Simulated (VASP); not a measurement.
# Co (P-3m1) in VASP: further runs, part 2 of 2

VASP 6.6.1. The steps go on from the part before.

### Step 4. Single point, PBE

The input, INCAR:

```
SYSTEM = Co
PREC = Accurate
ENCUT = 690
EDIFF = 1E-6
ISMEAR = -1
SIGMA = 0.05
LREAL = .FALSE.
LASPH = .TRUE.
NELM = 120
ALGO = Normal
ISIF = 2
LWAVE = .FALSE.
LCHARG = .FALSE.
GGA = PE
NBANDS = 24
GGA_COMPAT = .FALSE.
```

The input, KPOINTS:

```
Automatic mesh
0
G
  12 12 7
  0 0 0
```

The input, POSCAR:

```
Co
1.0
    2.4873648738      0.0000000000      0.0000000000
   -1.2436824369      2.1541211692      0.0000000000
    0.0000000000      0.0000000000      4.0632895034
Co
2
Direct
    0.3333333333      0.6666666667      0.7401390000
    0.6666666667      0.3333333333      0.2598610000
```

Potentials or basis: VASP PAW PBE potentials, release 64 (Co_sv).

On the command line:

```
cat potpaw_PBE.64/Co_sv/POTCAR > POTCAR
mpirun -np 1 vasp_std > vasp.out
```

OUTCAR:

```text
SYSTEM = Co
   PREC = Accurate
   ENCUT = 690
   EDIFF = 1E-6
   ISMEAR = -1
   LREAL = .FALSE.
   LASPH = .TRUE.
   NELM = 120
   ISIF = 2
   GGA = PE

 ion  position               nearest neighbor table
   1  0.333  0.667  0.740-   2 2.42   2 2.42   2 2.42
   2  0.667  0.333  0.260-   1 2.42   1 2.42   1 2.42

  LATTYP: Found a hexagonal cell.
 ALAT       =     2.4873648738
 C/A-ratio  =     1.6335719565

  Lattice vectors:

 A1 = (   2.4873648738,   0.0000000000,   0.0000000000)
 A2 = (  -1.2436824369,   2.1541211692,   0.0000000000)
 A3 = (   0.0000000000,   0.0000000000,   4.0632895034)

Analysis of symmetry for initial positions (statically):
=====================================================================
 Subroutine PRICEL returns:
 Original cell was already a primitive cell.

 Routine SETGRP: Setting up the symmetry group for a
 hexagonal supercell.

 Subroutine GETGRP returns: Found 12 space group operations
 (whereof 12 operations were pure point group operations)
[... 158 lines left out ...]
  ext. energy  EPLUGINS =         0.00000000
  ---------------------------------------------------
  free energy    TOTEN  =       -13.76164629 eV

  energy without entropy =      -13.71325365  energy(sigma->0) =      -13.73744997

 E-fermi :  11.8863     XC(G=0): -13.8884

 val. band max:       11.8842764335   @ k =   0.5000   0.0000   0.2857
 cond. band min:      11.8923214484   @ k =   0.2500   0.1667   0.0000
 fundamental gap:      0.0080450148
 Fermi energy:        11.8863128690

 k-point     1 :       0.0000    0.0000    0.0000
  band No.  band energies     occupation
      1     -83.2135      2.00000
      2     -83.1553      2.00000
      3     -46.6372      2.00000
      4     -46.3351      2.00000
      5     -46.3351      2.00000
      6     -46.3015      2.00000
[... 637 lines left out ...]
     23      32.3534      0.00000
     24      32.9524      0.00000

 [... further k-points ...]

------------------------ aborting loop because EDIFF is reached ----------------------------------------

  FORCE on cell =-STRESS in cart. coord.  units (eV):
  Direction    XX          YY          ZZ          XY          YZ          ZX
  --------------------------------------------------------------------------------------
  -------------------------------------------------------------------------------------
  Total       -1.5425994     -1.5425994     -1.8611163      0.0000000      0.0000000     -0.0000000
  in kB     -113.5210339   -113.5210339   -136.9609330      0.0000000      0.0000000     -0.0000000
  external PRESSURE =    -121.3343336 kB  Pullay stress =       0.0000000 kB

 VOLUME and BASIS-vectors are now :
 -----------------------------------------------------------------------------
  energy-cutoff  :      690.00
  volume of cell :       21.77
      direct lattice vectors                 reciprocal lattice vectors
     2.487364874  0.000000000  0.000000000     0.402031889  0.232113220  0.000000000
    -1.243682437  2.154121169  0.000000000     0.000000000  0.464226439  0.000000000
     0.000000000  0.000000000  4.063289503     0.000000000  0.000000000  0.246106018

 POSITION                                       TOTAL-FORCE (eV/Angst)
 -----------------------------------------------------------------------------------
     -0.00000      1.43608      3.00740        -0.000000      0.000000      0.600940
      1.24368      0.71804      1.05589         0.000000     -0.000000     -0.600940
 -----------------------------------------------------------------------------------
    total drift:                                0.000000     -0.000000      0.000000

  FREE ENERGIE OF THE ION-ELECTRON SYSTEM (eV)
  ---------------------------------------------------
  free  energy   TOTEN  =       -13.7616462919 eV

  energy  without entropy=      -13.7132536518  energy(sigma->0) =      -13.73744997
```

OSZICAR:

```text
N       E                     dE             d eps       ncg     rms          rms(c)
DAV:   1     0.679394619103E+03    0.67939E+03   -0.23628E+04  6704   0.508E+03
DAV:   2     0.372653273802E+02   -0.64213E+03   -0.62004E+03  7976   0.110E+03
DAV:   3    -0.155145285801E+02   -0.52780E+02   -0.51912E+02  6872   0.289E+02
DAV:   4    -0.164265219225E+02   -0.91199E+00   -0.91034E+00  7664   0.407E+01
DAV:   5    -0.164933813938E+02   -0.66859E-01   -0.66859E-01  7592   0.160E+01    0.163E+01
DAV:   6    -0.145967613193E+02    0.18966E+01   -0.18051E+01  6680   0.119E+02    0.129E+01
DAV:   7    -0.137798035788E+02    0.81696E+00   -0.34938E+00  6680   0.525E+01    0.124E+00
DAV:   8    -0.137660473449E+02    0.13756E-01   -0.64153E-02  7488   0.383E+00    0.528E-01
DAV:   9    -0.137616199629E+02    0.44274E-02   -0.79329E-03  7816   0.315E+00    0.135E-01
DAV:  10    -0.137616448577E+02   -0.24895E-04   -0.32423E-04  8152   0.305E-01    0.652E-02
DAV:  11    -0.137616468034E+02   -0.19457E-05   -0.25298E-05  7336   0.853E-02    0.106E-02
DAV:  12    -0.137616462919E+02    0.51151E-06   -0.45903E-06  5656   0.498E-02
   1 F= -.13761646E+02 E0= -.13737450E+02  d E =-.483926E-01
```

Wall time 55 s (1 thread of Intel Xeon Platinum 8259CL at 2.50GHz (Skylake/Cascade Lake), shared host); peak memory 0.2 GiB.

What came out:

| Item | Value |
| --- | --- |
| Free energy | -13.7616 eV |
| Pressure | -12.1 GPa |
| Largest force | 0.601 eV/Å |
| Band gap on the k mesh | zero (bands 17 and 18 overlap by 1.32 eV) |

Forces in eV/Å, atoms in the order of the input:
```
Co   0.000  0.000  0.601
Co   0.000  0.000 -0.601
```

Caveat: the cell stands under tension; the run has no spin polarisation. Spin polarisation is off, so any magnetic state and its effect on volume and gap are missing.

### Step 5. Summary

```tsv
task	level	potentials or basis	spin	cell	cutoff (eV)	gap on the mesh (eV)	pressure (GPa)	moment (μB)	largest force (eV/Å)
relaxation of cell and atoms	PBEsol	VASP PAW PBE potentials, release 64 (Co)	collinear, ferromagnetic start	relaxed to 20 GPa	600	none	19.9	2.98	-
single point	LDA	VASP PAW LDA potentials, release 64 (Co)	collinear, ferromagnetic start	as given	520	none	-18.7	3.09	0.41
single point	PBE	VASP PAW PBE potentials, release 64 (Co_sv)	off	as given	690	none	-12.1	-	0.60
```

Alike in all rows: k mesh 12 × 12 × 7; smearing fermi-dirac 0.05 eV.

Caveats: the cell stands under tension (at least some runs); the cell is relaxed towards a set pressure, so the run minimises the enthalpy, not the energy (at least some runs); the PAW data sets were made with another functional, which shifts forces and pressure a little (at least some runs).

Total energies depend on the potentials used, so only differences within one code and one set of settings carry meaning.

The gap in the log of VASP goes by the Fermi energy; the results here count the filled bands.